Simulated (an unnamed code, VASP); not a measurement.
## LiSiBC4 in VASP and in the unnamed code

```
CELL_PARAMETERS angstrom
0.00000 4.39185 0.00000
4.39185 0.00000 0.00000
2.19593 2.19593 -3.39899
ATOMIC_POSITIONS crystal
Li 0.50000 0.50000 0.00000
B 0.75000 0.25000 0.50000
C 0.28300 0.39840 0.74300
C 0.60160 0.02600 0.25700
C 0.97400 0.85860 0.74300
C 0.14140 0.71700 0.25700
Si 0.00000 0.00000 0.00000
```

Alike in both runs: task single point; functional PBE0; k mesh 4 × 4 × 4; no spin polarisation.

|  | VASP | unnamed code |
| --- | --- | --- |
| version | VASP 6.6.1 | unnamed code |
| potentials or method | VASP PAW PBE potentials, release 64 (Li_sv, B, C, Si) | PAW plane waves |
| plane-wave cutoff (eV) | 650 | 420 |
| occupations | fermi-dirac, width 0.1 eV | fermi-dirac |
| valence electrons in the cell | 26 | 26 |

```tsv
	VASP	unnamed code	unnamed code less VASP
pressure (GPa)	16.5	17.1	+0.61
traceless stress, the component that is largest in VASP (GPa)	-5.55	-5.60	-0.052
rms of the force components (eV/Å)	4.136	4.167	+0.0305
```

Atom by atom the forces differ by 0.031 eV/Å (rms over components). The unnamed code's warnings: filled band counts differ across k points, stress exchange threshold loose, stress scf threshold loose.

The k mesh is coarse, so the values compare programs but aren't converged.
